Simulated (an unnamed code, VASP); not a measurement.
## GaN in VASP and in the unnamed code

File INCAR:

```
PREC = Accurate ; ENCUT = 520
EDIFF = 1E-6 ; ISMEAR = 0
SIGMA = 0.05 ; LREAL = False
LASPH = True ; NELM = 80
ALGO = Normal ; ISIF = 2
LWAVE = False ; LCHARG = False
GGA = PE ; NBANDS = 26
```

The input KPOINTS:

```
Automatic mesh
0
Gamma
  12 12 6
```

The input POSCAR:

```
GaN
1.0
    3.1799996605      0.0000000000      0.0000000000
   -1.5899998303      2.7539604900      0.0000000000
    0.0000000000      0.0000000000      5.1660000000
Ga N
2 2
Direct
    0.3333333333      0.6666666667      0.0000000000
    0.6666666667      0.3333333333      0.5000000000
    0.3175555854      0.6587777927      0.3631666891
    0.6508889187      0.3254444594      0.8631666891
```

Input for the unnamed code:

```yaml
crystal:
  lattice:
    - [3.1799996605, 0.0, 0.0]
    - [-1.5899998303, 2.75396049, 0.0]
    - [0.0, 0.0, 5.166]
  atoms:
    - { symbol: Ga, position: [0.3333333333, 0.6666666667, 0.0] }
    - { symbol: Ga, position: [0.6666666667, 0.3333333333, 0.5] }
    - { symbol: "N", position: [0.3175555854, 0.6587777927, 0.3631666891] }
    - { symbol: "N", position: [0.6508889187, 0.3254444594, 0.8631666891] }
basis:
  ecutwfc: 420
kpoints:
  mp_grid: { grid: [12, 12, 6] }
hamiltonian:
  xc: pbe
scf:
  occupations: { method: gaussian, width: 0.05 }
output:
  forces: true
  stress: true
  eigenvalues: true
```

Change from the starting cell: all N atoms moved +0.075 Å, as atom 3 towards its neighbour atom 4 (N) at 3.169 Å.

Alike in both runs: task single point; functional PBE; k mesh 12 × 12 × 6; occupations gaussian, width 0.05 eV; no spin polarisation.

```csv
,VASP,unnamed code
version,VASP 6.6.1,unnamed code
potentials or method,"VASP PAW PBE potentials, release 64 (Ga_d, N)","scalar-relativistic, plane waves, PAW"
plane-wave cutoff (eV),520,420
valence electrons in the cell,36,36
```

|  | VASP | unnamed code | unnamed code less VASP |
| --- | --- | --- | --- |
| gap on the k mesh at the Fermi level (eV) | 1.88 | 1.88 | -0.008 |
| least direct gap on the mesh (eV) | 1.88 | 1.88 | -0.008 |
| pressure (GPa) | 8.0 | 8.0 | -0.03 |
| traceless stress, the component that is largest in VASP (GPa) | 7.01 | 7.14 | +0.126 |
| rms of the force components (eV/Å) | 0.644 | 0.655 | +0.0107 |

Atom by atom the forces differ by 0.011 eV/Å (rms over components).

How long it took:

- unnamed code: 9.2 s of wall time on 1 thread (processor not recorded), started by `dft run input.yaml --threads 1 --pin off --max-ram 1228MiB --backend cpu --events-out ev --progress --plain --runs-dir out`.

Each time is that of a single run on a host shared with other jobs, which can slow it. A time includes anything else that the run computed. The unnamed code was a development build. These times show the scale of the cost.
